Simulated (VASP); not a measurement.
Here is a VASP 6.6.1 calculation.

The input POSCAR:

```
HfN
1.0
    0.0000000000      2.2627350014      2.2627350014
    2.2627350014      0.0000000000      2.2627350014
    2.2627350014      2.2627350014      0.0000000000
Hf N
1 1
Direct
    0.0000000000      0.0000000000      0.0000000000
    0.5000000000      0.5000000000      0.5000000000
```

File INCAR.step1:

```
PREC = Accurate
ENCUT = 520
ISMEAR = 0
SIGMA = 0.1
LREAL = F
LASPH = T
NELM = 100
NBANDS = 14
GGA = PE
ALGO = Normal
EDIFF = 1E-4
LWAVE = T
LCHARG = F
```

Contents of INCAR.step2:

```
PREC = Accurate
ENCUT = 520
EDIFF = 1E-7
ISMEAR = 0
SIGMA = 0.1
LREAL = F
LASPH = T
NELM = 100
ALGO = Normal
ISIF = 2
LWAVE = F
LCHARG = F
METAGGA = R2SCAN
LMIXTAU = T
NBANDS = 14
ISTART = 1
```

KPOINTS

```
regular mesh
0
Gamma
  16 16 16
```

Potentials or basis: VASP PAW PBE potentials, release 64 (Hf_pv, N).

Launch:

```console
$ cat potpaw_PBE.64/Hf_pv/POTCAR potpaw_PBE.64/N/POTCAR > POTCAR
$ cp INCAR.step1 INCAR
$ mpirun -np 1 vasp_std > vasp.out
$ cp INCAR.step2 INCAR
$ mpirun -np 1 vasp_std > vasp.out
```

Q: What does it give for the pressure?

A: -2.7 GPa.

Q: Estimate the band gap on the k mesh.

A: Zero (an odd number of electrons rules out a gap without spin polarisation).

Caveat: the PAW data sets were made with another functional, which shifts forces and pressure a little; spin-orbit coupling is left out, which moves the levels of the heavy elements; an odd number of electrons without spin polarisation forces a metal; a magnetic or distorted state may lie lower.

The r2SCAN single point behind this (2 atoms in its input) took 1.8 min (wall time) on one MPI rank of Intel Xeon 8481C. The host was shared with other jobs, which can slow a run.
